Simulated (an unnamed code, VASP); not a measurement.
**Two plane-wave programs on AlRu2**

```
Al Ru
1.0
     5.13287    0.00000    0.00000
     0.00000    5.13287    0.00000
     0.00000    0.00000    3.30609
Al Ru
2 4
Direct
  0.00000 0.00000 0.00000
  0.50000 0.50000 0.50000
  0.30600 0.30600 0.00000
  0.19400 0.80600 0.50000
  0.69400 0.69400 0.00000
  0.80600 0.19400 0.50000
```

Alike in both runs: task relaxation of cell and atoms; functional PBE; k mesh 4 × 4 × 6; occupations gaussian, width 0.1 eV; no spin polarisation.

|  | VASP | unnamed code |
| --- | --- | --- |
| version | VASP 6.6.1 | unnamed code |
| potentials or method | VASP PAW PBE potentials, release 64 (Al, Ru_pv), cutoff 600 eV | scalar-relativistic, plane waves, PAW |
| valence electrons in the cell | 62 | 70 |

```tsv
	VASP	unnamed code	unnamed code less VASP
gap on the k mesh at the Fermi level, each at its own relaxed structure (eV)	none	none	-
relaxed volume (Å³/atom)	16.90	16.89	-0.016
relaxed cell length with the largest relative difference (Å)	2.701	2.695	-0.0060
```

A gap of «none» marks a metal or a gap that the smearing closes. VASP's potentials hold 62 valence electrons a cell and the unnamed code's 70, so a difference there can come from the potentials and not from the codes.

Noted on VASP's run: the volume moved by over 15 %.

Time and hardware:

- unnamed code: 35 s of wall time on 1 thread of an Intel Xeon 6975P-C (Granite Rapids), started by `dft run input.yaml --threads 1 --pin off --max-ram 2560MiB --backend cpu --events-out ev --progress --plain --runs-dir out`.

Each time is that of a single run on a host shared with other jobs, which can slow it. The unnamed code's time covers its whole relaxation, of 12 steps. The unnamed code was a development build. These times show the scale of the cost.
